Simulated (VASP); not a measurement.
Here is a VASP 6.6.1 calculation.

Contents of INCAR:

```
SYSTEM = Li
PREC = Accurate ; ENCUT = 600
EDIFF = 1E-6 ; ISMEAR = -1
SIGMA = 0.1 ; LREAL = .FALSE.
LASPH = .TRUE. ; NELM = 60
ALGO = Normal ; ISIF = 4
LWAVE = .FALSE. ; LCHARG = .FALSE.
GGA = PS ; IBRION = 2
NSW = 50 ; EDIFFG = -0.005
```

Contents of KPOINTS:

```
Automatic mesh
0
G
  14 14 8
  0 0 0
```

POSCAR

```
Li
1.0
    2.4267844211      0.0000000000      0.0000000000
   -1.2133922106      2.1016569582      0.0000000000
    0.0000000000      0.0000000000      3.9672377059
Li
2
Direct
    0.3333333333      0.6666666667      0.2500000000
    0.6666666667      0.3333333333      0.7500000000
```

Potentials or basis: VASP PAW PBE potentials, release 64 (Li_sv).

Launch:

```bash
$ cat potpaw_PBE.64/Li_sv/POTCAR > POTCAR
$ mpirun -np 1 vasp_std > vasp.out
```

Problem. What does it give for the band gap on the k mesh?

Solution. Zero (bands 3 and 4 overlap by 5.55 eV).

Final structure:
```
Li
1.0
     2.42495    0.00000    0.00000
    -1.21247    2.10007    0.00000
     0.00000    0.00000    3.97325
Li
2
Direct
  0.33333 0.66667 0.25000
  0.66667 0.33333 0.75000
```

Timing: the PBEsol cell relaxation behind this (2 atoms in its input) took 11 s on one MPI rank of Intel Xeon 8481C. The host was shared with other jobs, which can slow a run.
